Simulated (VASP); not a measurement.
Runs of VASP 6.6.1 on Zr3Si. The structure is that of space group Fm-3m (No. 225), or close to it. The cells are those of the table. The cell was generated, and may not be a known phase.

```csv
task,spin,cell,k mesh,gap on the mesh (eV),pressure (GPa)
single point,off,"a = 4.562 Å, angles 60.0°, 4 atoms",6 × 6 × 6,none,(a)
single point,off,"a = 4.825 Å, angles 60.0°, 4 atoms",6 × 6 × 6,none,0.1
single point,collinear,"a = 4.825 Å, angles 60.0°, 4 atoms",4 × 4 × 4,none,0.8
relaxation of cell and atoms,off,"relaxed from a = 4.562 Å, angles 60.0°, 4 atoms",6 × 6 × 6,none,-0.1
```

Alike in all rows: level PBE; potentials or basis VASP PAW PBE potentials, release 64 (Zr_sv, Si); cutoff (eV) 500; smearing gaussian 0.1 eV.

Q: Fill in the values left out.

A: (a) 26.1.

Caveats: some runs use coarse meshes; the cell stands under pressure (at least some runs).

A k mesh can miss the band edges, and the runs leave out spin-orbit coupling on Zr.

A gap of «none» marks levels without a gap at the run's occupations.

Wall times with 4 atoms in the input: PBE single point (3 runs), 51 to 74 s each; PBE cell relaxation, 3.6 min. They ran on one MPI rank of Intel Xeon 8259CL. Launch command: `mpirun -np 1 vasp_std > vasp.out`. The times give a sense of scale, and aren't a controlled comparison. The hosts were shared, so the times are rough.
